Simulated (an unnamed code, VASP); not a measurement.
**Ga2O3 in VASP and in the unnamed code**

Contents of INCAR:

```
ALGO     = Normal         # electronic algorithm
EDIFF    = 1E-6           # SCF threshold, eV
ENCUT    = 520            # plane-wave cutoff, eV
GGA      = PE             # functional
ISIF     = 2              # what is computed and relaxed
ISMEAR   = -1             # smearing method
LASPH    = T              # aspherical terms in the spheres
LCHARG   = F              # write CHGCAR
LREAL    = F              # projectors in reciprocal space
LWAVE    = F              # write WAVECAR
NBANDS   = 30             # bands
NELM     = 100            # most SCF steps
PREC     = Accurate       # precision mode
SIGMA    = 0.05           # smearing width, eV
```

Contents of KPOINTS:

```
k-points
0
Gamma
  10 10 4
```

POSCAR

```
Ga2O3
1.0
    2.6467573145     -1.5289954439      0.0000000000
    2.6467573145      1.5289954439      0.0000000000
   -0.0218425597      0.0000000000      7.5841659934
Ga O
2 3
Direct
    0.6668480600      0.6668480600      0.3103706900
    0.3331519400      0.3331519400      0.6896293100
    0.0000000000      0.0000000000      0.5000000000
    0.6681968600      0.6681968600      0.8236547200
    0.3318031400      0.3318031400      0.1763452800
```

The input input.yaml:

```yaml
crystal:
  lattice:
    - [2.6467573145, -1.5289954439, 0.0]
    - [2.6467573145, 1.5289954439, 0.0]
    - [-0.0218425597, 0.0, 7.5841659934]
  atoms:
    - { symbol: Ga, position: [0.66684806, 0.66684806, 0.31037069] }
    - { symbol: Ga, position: [0.33315194, 0.33315194, 0.68962931] }
    - { symbol: O, position: [0.0, 0.0, 0.5] }
    - { symbol: O, position: [0.66819686, 0.66819686, 0.82365472] }
    - { symbol: O, position: [0.33180314, 0.33180314, 0.17634528] }
kpoints:
  mp_grid: { grid: [10, 10, 4] }
scf:
  occupations: { method: fermi_dirac, width: 0.05 }
hamiltonian:
  xc: pbe
  pseudopotentials: { kind: all_electron, lapw: { basis_error: 0.001 } }
output:
  forces: true
  stress: true
  eigenvalues: true
```

Change from the starting cell: volume scaled by 0.96.

Alike in both runs: task single point; functional PBE; k mesh 10 × 10 × 4; occupations fermi-dirac, width 0.05 eV; no spin polarisation.

|  | VASP | unnamed code |
| --- | --- | --- |
| version | VASP 6.6.1 | unnamed code |
| potentials or method | VASP PAW PBE potentials, release 64 (Ga_d, O), cutoff 520 eV | all-electron LAPW, scalar-relativistic |

The unnamed code gave:

```
gap on the k mesh at the Fermi level (eV)                     : 1.61
least direct gap on the mesh (eV)                             : 1.61
pressure (GPa)                                                : -15.4
traceless stress, the component that is largest in VASP (GPa) : -4.94
rms of the force components (eV/Å)                            : 1.599
```

Q: Estimate VASP's values.

A: gap on the k mesh at the Fermi level (eV): 1.57; least direct gap on the mesh (eV): 1.57; pressure (GPa): -14.7; traceless stress, the component that is largest in VASP (GPa): -5.14; rms of the force components (eV/Å): 1.584.

Atom by atom the forces differ by 0.020 eV/Å (rms over components). The unnamed code ran all-electron here, and VASP with PAW potentials.

Time and hardware:

|  | VASP | unnamed code |
| --- | --- | --- |
| wall time | not given | 89 s |
| run on | 1 core | 4 threads |
| processor | Intel Xeon 8259CL | Intel Xeon at 2.5 GHz (Skylake/Cascade Lake) |
| launch command | `mpirun -np 1 vasp_std > vasp.out` | `dft run input.yaml --threads 4 --pin off --max-ram 12288MiB --backend cpu --events-out ev --progress --plain --runs-dir out` |

Each time is that of a single run on a host shared with other jobs, which can slow it. A run may also have computed things that aren't shown. The unnamed code was a development build.
